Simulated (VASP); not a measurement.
A run of VASP 6.6.1:

File INCAR:

```
SYSTEM = Sn
PREC = Accurate
ENCUT = 600
EDIFF = 1E-7
ISMEAR = -1
SIGMA = 0.1
LREAL = .FALSE.
LASPH = .TRUE.
NELM = 60
ALGO = Normal
ISIF = 3
LWAVE = .FALSE.
LCHARG = .FALSE.
GGA = PS
IBRION = 2
NSW = 80
EDIFFG = -0.01
```

KPOINTS

```
Automatic mesh
0
G
  7 7 10
  0 0 0
```

Contents of POSCAR:

```
Sn
1.0
    5.4109849790      0.0000000000      0.0000000000
   -2.7054924895      4.6860504513      0.0000000000
    0.0000000000      0.0000000000      3.3169337921
Sn
3
Direct
    0.0000000000      0.0000000000      0.0000000000
    0.3333333333      0.6666666667      0.5000000000
    0.6666666667      0.3333333333      0.5000000000
```

Potentials or basis: VASP PAW PBE potentials, release 64 (Sn_d).

Launch:

```bash
$ cat potpaw_PBE.64/Sn_d/POTCAR > POTCAR
$ mpirun -np 1 vasp_std > vasp.out
```

Hardware: 1 thread of Intel(R) Xeon(R) Platinum 8488C (Sapphire Rapids) (shared host).

Question: How long does it take, and how much memory?

Answer: Wall time 6.1 min on 1 thread of Intel(R) Xeon(R) Platinum 8488C (Sapphire Rapids), with other jobs on the host, peak memory 0.3 GiB. Counts: scf iterations 63, k points 48, ion steps 8.
